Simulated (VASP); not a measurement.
Input of a VASP 6.6.1 run:

Contents of INCAR:

```
PREC = Accurate ; ENCUT = 520
EDIFF = 1E-6 ; ISMEAR = 0
SIGMA = 0.1 ; LREAL = Auto
LASPH = T ; NELM = 80
ALGO = Normal ; ISIF = 2
LWAVE = F ; LCHARG = F
LDIPOL = T ; IDIPOL = 3
DIPOL = 0.5 0.5 0.321 ; GGA = PE
NBANDS = 41
```

Contents of KPOINTS:

```
Automatic mesh
0
Gamma
  5 4 1
```

File POSCAR:

```
Al16O
1.0
    5.7135165838      0.0000000000      0.0000000000
    0.0000000000      8.0801326416      0.0000000000
    0.0000000000      0.0000000000     19.7432786844
Al O
16 1
Direct
    0.2500000000      0.2500000000      0.2026005946
    0.2500000000      0.7500000000      0.2026005946
    0.7500000000      0.2500000000      0.2026005946
    0.7500000000      0.7500000000      0.2026005946
    0.0000000000      0.0000000000      0.2749482107
    0.0000000000      0.5000000000      0.2749482107
    0.5000000000      0.0000000000      0.2749482107
    0.5000000000      0.5000000000      0.2749482107
    0.2500000000      0.2500000000      0.3495466410
    0.2500000000      0.7500000000      0.3495466410
    0.7500000000      0.2500000000      0.3495466410
    0.7500000000      0.7500000000      0.3495466410
    0.0000000000      0.0000000000      0.4175232906
    0.0000000000      0.5000000000      0.4175232906
    0.5000000000      0.0000000000      0.4175232906
    0.5000000000      0.5000000000      0.4175232906
    0.0833333333      0.1250000000      0.4801393368
```

Potentials or basis: VASP PAW PBE potentials, release 64 (Al, O).

The run is started by

```bash
$ cat potpaw_PBE.64/Al/POTCAR potpaw_PBE.64/O/POTCAR > POTCAR
$ mpirun -np 1 vasp_std > vasp.out
```

Q: Predict the largest force.

A: 1.077 eV/Å.

Q: What does it give for the band gap on the k mesh?

A: Zero (bands 27 and 28 overlap by 0.68 eV).

Forces in eV/Å, atoms in the order of the input:
```
Al   0.048  0.019  0.177
Al  -0.004 -0.057  0.198
Al  -0.046  0.022  0.222
Al   0.026 -0.071  0.257
Al  -0.064  0.131 -0.126
Al  -0.011  0.044 -0.222
Al   0.018  0.090 -0.227
Al   0.041  0.013 -0.249
Al  -0.042  0.015  0.070
Al   0.044  0.126  0.063
Al  -0.135 -0.005 -0.146
Al  -0.014  0.058  0.016
Al  -0.716 -0.704 -0.379
Al   0.033 -0.164  0.133
Al  -0.174  0.097  0.168
Al  -0.003 -0.010 -0.023
O    0.999  0.395  0.068
```

Run time: the PBE single point behind this (17 atoms in its input) needed 23 min of wall time on one MPI rank of Intel Xeon 8259CL. The host was shared with other jobs, which can slow a run.
